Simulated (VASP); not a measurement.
Set up this calculation in VASP 6.6.1, as the native input.

```
Task                   : single point
Functional             : PBE
Potentials or basis    : VASP PAW PBE potentials, release 64 (Si, O)
Cutoff                 : 520 eV
k mesh                 : 8 × 8 × 8
Occupations            : gaussian, width 0.05 eV
Spin                   : no spin polarisation
Dipole correction      : no
Further INCAR settings : ALGO = Normal; EDIFF = 1e-06; NBANDS = 25
```

The structure of SiO2 lies in POSCAR:

```
SiO2
1.0
   -2.4728240017      2.4728240017      3.8113675279
    2.4728240017     -2.4728240017      3.8113675279
    2.4728240017      2.4728240017     -3.8113675279
Si O
2 4
Direct
    0.0000000000      0.0000000000      0.0000000000
    0.7500000000      0.2500000000      0.5000000000
    0.9670112748      0.6250000000      0.8420112748
    0.3750000000      0.2170112748      0.3420112748
    0.7829887252      0.1250000000      0.1579887252
    0.8750000000      0.0329887252      0.6579887252
```

This cell differs from its parent crystal: ratio of the length along z to the lengths across it x 1.05, volume and fractional coordinates fixed.

One way to write it, as run:

INCAR

```
SYSTEM = SiO2
ALGO = Normal ; EDIFF = 1E-6
ENCUT = 520 ; GGA = PE
ISIF = 2 ; ISMEAR = 0
LASPH = .True. ; LCHARG = .True.
LELF = .True. ; LREAL = .False.
LVHAR = .True. ; LWAVE = .False.
NBANDS = 25 ; NELM = 100
PREC = Accurate ; SIGMA = 0.05
```

KPOINTS

```
k-points
0
Gamma
  8 8 8
  0 0 0
```

Potentials or basis: VASP PAW PBE potentials, release 64 (Si, O).

Command:

```bash
$ cat potpaw_PBE.64/Si/POTCAR potpaw_PBE.64/O/POTCAR > POTCAR
$ mpirun -np 1 vasp_std > vasp.out
```

It gave:

* Pressure: 0.0 GPa
* Largest force: 0.042 eV/Å
* Band gap on the k mesh: 5.67 eV

Run time: 110 s on 1 thread of Intel(R) Xeon(R) Platinum 8488C (Sapphire Rapids), with other jobs on the host, peak memory 0.28 GiB.
